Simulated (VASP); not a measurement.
A run of VASP 6.6.1:

Contents of INCAR:

```
SYSTEM = GaN
ALGO     = Normal         ! electronic algorithm
EDIFF    = 1E-6           ! SCF threshold, eV
ENCUT    = 600            ! plane-wave cutoff, eV
GGA      = PE             ! functional
GGA_COMPAT= .False.      
ISIF     = 2              ! what is computed and relaxed
ISMEAR   = 0              ! smearing method
IVDW     = 12             ! dispersion correction
LASPH    = .True.         ! aspherical terms in the spheres
LCHARG   = .True.         ! write CHGCAR
LELF     = .True.         ! ELF
LREAL    = .False.        ! projectors in reciprocal space
LVHAR    = .True.       
LWAVE    = .False.        ! write WAVECAR
NBANDS   = 16             ! bands
NELM     = 120            ! most SCF steps
PREC     = Accurate       ! precision mode
SIGMA    = 0.02           ! smearing width, eV
```

File KPOINTS:

```
k-points
0
Gamma
  14 14 14
  0 0 0
```

POSCAR

```
GaN
1.0
    0.0000000000      2.1170964913      2.1170964913
    2.1170964913      0.0000000000      2.1170964913
    2.1170964913      2.1170964913      0.0000000000
Ga N
1 1
Direct
    0.0000000000      0.0000000000      0.0000000000
    0.5000000000      0.5000000000      0.5000000000
```

Potentials or basis: VASP PAW PBE potentials, release 64 (Ga_d, N).

The run is started by

```console
$ cat potpaw_PBE.64/Ga_d/POTCAR potpaw_PBE.64/N/POTCAR > POTCAR
$ mpirun -np 1 vasp_std > vasp.out
```

Hardware: 1 thread of Intel(R) Xeon(R) Platinum 8375C CPU @ 2.90GHz (Ice Lake) (shared host).

**Question.** Estimate the wall time of this run.

**Answer.** Wall time 15 s on 1 thread of Intel(R) Xeon(R) Platinum 8375C CPU @ 2.90GHz (Ice Lake) (shared host), peak memory 0.17 GiB. Counts: scf iterations 13, k points 104.
